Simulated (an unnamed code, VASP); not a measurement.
**KNaHCl: VASP beside the unnamed code**

INCAR

```
SYSTEM = KNaHCl
PREC = Accurate
ENCUT = 600
EDIFF = 1E-6
ISMEAR = 0
SIGMA = 0.15
LREAL = .FALSE.
LASPH = .TRUE.
NELM = 100
ALGO = Normal
ISIF = 3
LWAVE = .FALSE.
LCHARG = .FALSE.
GGA = PE
IBRION = 2
NSW = 36
EDIFFG = -0.08
```

Contents of KPOINTS:

```
Automatic mesh
0
G
  3 3 2
  0 0 0
```

POSCAR

```
KNaHCl
1.0
    4.2907490800      0.0000000000      0.0000000000
    0.0000000000      4.2907490800      0.0000000000
    0.0000000000      0.0000000000      9.2532559400
K Na H Cl
2 2 2 2
Direct
    0.0000000000      0.5000000000      0.3412410000
    0.5000000000      0.0000000000      0.6587590000
    0.0000000000      0.5000000000      0.8459579900
    0.5000000000      0.0000000000      0.1540420100
    0.0000000000      0.0000000000      0.0000000000
    0.5000000000      0.5000000000      0.0000000000
    0.0000000000      0.5000000000      0.6634380200
    0.5000000000      0.0000000000      0.3365619800
```

Input for the unnamed code:

```yaml
crystal:
  lattice:
    - [4.29074908, 0.0, 0.0]
    - [0.0, 4.29074908, 0.0]
    - [0.0, 0.0, 9.25325594]
  atoms:
    - { symbol: K, position: [0.0, 0.5, 0.341241] }
    - { symbol: K, position: [0.5, 0.0, 0.658759] }
    - { symbol: Na, position: [0.0, 0.5, 0.84595799] }
    - { symbol: Na, position: [0.5, 0.0, 0.15404201] }
    - { symbol: H, position: [0.0, 0.0, 0.0] }
    - { symbol: H, position: [0.5, 0.5, 0.0] }
    - { symbol: Cl, position: [0.0, 0.5, 0.66343802] }
    - { symbol: Cl, position: [0.5, 0.0, 0.33656198] }
basis:
  ecutwfc: 420
kpoints:
  mp_grid: { grid: [3, 3, 2] }
hamiltonian:
  xc: pbe
scf:
  occupations: { method: gaussian, width: 0.15 }
  lower_state_search: "off"
output:
  forces: true
  stress: true
  eigenvalues: true
relax:
  adjacent_minimum: "off"
  f_tol: 0.08
  max_steps: 16
  cell: { stress_tol: 0.8 }
```

Change from the starting cell: species swapped into the CaNiBN type (P4/nmm, No. 129).

Alike in both runs: task relaxation of cell and atoms; functional PBE; k mesh 3 × 3 × 2; occupations gaussian, width 0.15 eV; no spin polarisation.

|  | VASP | unnamed code |
| --- | --- | --- |
| version | VASP 6.6.1 | unnamed code |
| potentials or method | VASP PAW PBE potentials, release 64 (K_sv, Na_pv, H, Cl) | scalar-relativistic, plane waves, PAW |
| plane-wave cutoff (eV) | 600 | 420 |
| valence electrons in the cell | 48 | 52 |

|  | VASP | unnamed code | unnamed code less VASP |
| --- | --- | --- | --- |
| gap on the k mesh at the Fermi level, each at its own relaxed structure (eV) | 2.11 | 1.99 | -0.125 |
| relaxed volume (Å³/atom) | 24.27 | 24.64 | +0.377 |
| relaxed length of the cell vector where the two differ most in proportion (Å) | 9.656 | 9.787 | +0.1302 |

VASP's potentials hold 48 valence electrons a cell and the unnamed code's 52, so a difference there can come from the potentials and not from the codes.

The k mesh is coarse, so the values compare programs but aren't converged.

Run times:

- unnamed code: 23 s of wall time on 1 thread of an Arm Neoverse V1, started by `dft run input.yaml --threads 1 --pin off --max-ram 2560MiB --backend cpu --events-out ev --progress --plain --runs-dir out`.

Each run was timed once on a host shared with other jobs, which can slow it. The unnamed code's time covers its whole relaxation, of 8 steps. The unnamed code was a development build. These times show the scale of the cost.
